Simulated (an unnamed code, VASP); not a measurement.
One calculation of HfB26P27, two programs

```
Hf B P
1.0
     0.00000    6.80700    6.80700
     6.80700    0.00000    6.80700
     6.80700    6.80700    0.00000
Hf B P
1 26 27
Direct
  0.02629 0.02629 0.97371
  0.99585 0.99585 0.34413
  0.99585 0.99585 0.66417
  0.99676 0.34156 0.00021
  0.99803 0.33274 0.33461
  0.99676 0.34156 0.66147
  0.99818 0.66479 0.00038
  0.99818 0.66479 0.33665
  0.99874 0.66565 0.66781
  0.34156 0.99676 0.00021
  0.33274 0.99803 0.33461
  0.34156 0.99676 0.66147
  0.33264 0.33264 0.00053
  0.33264 0.33264 0.33420
  0.33258 0.33258 0.66742
  0.33538 0.66249 0.00106
  0.33241 0.66548 0.33467
  0.33241 0.66548 0.66743
  0.66479 0.99818 0.00038
  0.66479 0.99818 0.33665
  0.66565 0.99874 0.66781
  0.66249 0.33538 0.00106
  0.66548 0.33241 0.33467
  0.66548 0.33241 0.66743
  0.66569 0.66569 0.00137
  0.66567 0.66567 0.33433
  0.66569 0.66569 0.66725
  0.10463 0.10463 0.11044
  0.08014 0.08014 0.41986
  0.10463 0.10463 0.68030
  0.08124 0.42011 0.08319
  0.08124 0.42011 0.41546
  0.08357 0.41536 0.75054
  0.08869 0.72569 0.09281
  0.08294 0.74793 0.41774
  0.08294 0.74793 0.75138
  0.42011 0.08124 0.08319
  0.42011 0.08124 0.41546
  0.41536 0.08357 0.75054
  0.41635 0.41635 0.08365
  0.41579 0.41579 0.41736
  0.41579 0.41579 0.75106
  0.41615 0.74771 0.08519
  0.41601 0.74886 0.41757
  0.41615 0.74771 0.75095
  0.72569 0.08869 0.09281
  0.74793 0.08294 0.41774
  0.74793 0.08294 0.75138
  0.74771 0.41615 0.08519
  0.74886 0.41601 0.41757
  0.74771 0.41615 0.75095
  0.74904 0.74904 0.08474
  0.74904 0.74904 0.41717
  0.74876 0.74876 0.75124
```

Alike in both runs: functional PBE; k mesh 3 × 3 × 3; occupations fermi-dirac, width 0.01 eV; collinear spin.

The unnamed code relaxed the structure, and its values are those at the end. VASP's run is a single point on that final structure, the one shown.

|  | VASP | unnamed code |
| --- | --- | --- |
| version | VASP 6.6.1 | unnamed code |
| potentials or method | VASP PAW PBE potentials, release 64 (Hf_pv, B, P) | plane-wave PAW, scalar-relativistic |
| plane-wave cutoff (eV) | 520 | 420 |
| valence electrons in the cell | 223 | 239 |

```csv
,VASP,unnamed code,unnamed code less VASP
pressure (GPa),6.4,6.6,+0.23
rms of the force components (eV/Å),0.011,0.006,-0.0047
net moment per atom (μB),0.00,0.00,0.000
```

VASP's potentials hold 223 valence electrons a cell and the unnamed code's 239, so a difference there can come from the potentials and not from the codes. The unnamed code's warnings: filled band counts differ across k points, seeded moment not kept, stress scf threshold loose.

Spin-orbit coupling is off throughout.

Time and hardware:

- unnamed code: 8.0 min of wall time on 4 threads of an Intel Xeon Platinum 8375C (Ice Lake), started by `dft run input.yaml --threads 4 --pin off --max-ram 8192MiB --backend cpu --events-out ev --progress --plain --runs-dir out`.

Each run was timed once on a host shared with other jobs, which can slow it. The unnamed code's time covers its whole relaxation, of 9 steps. The unnamed code was a development build.
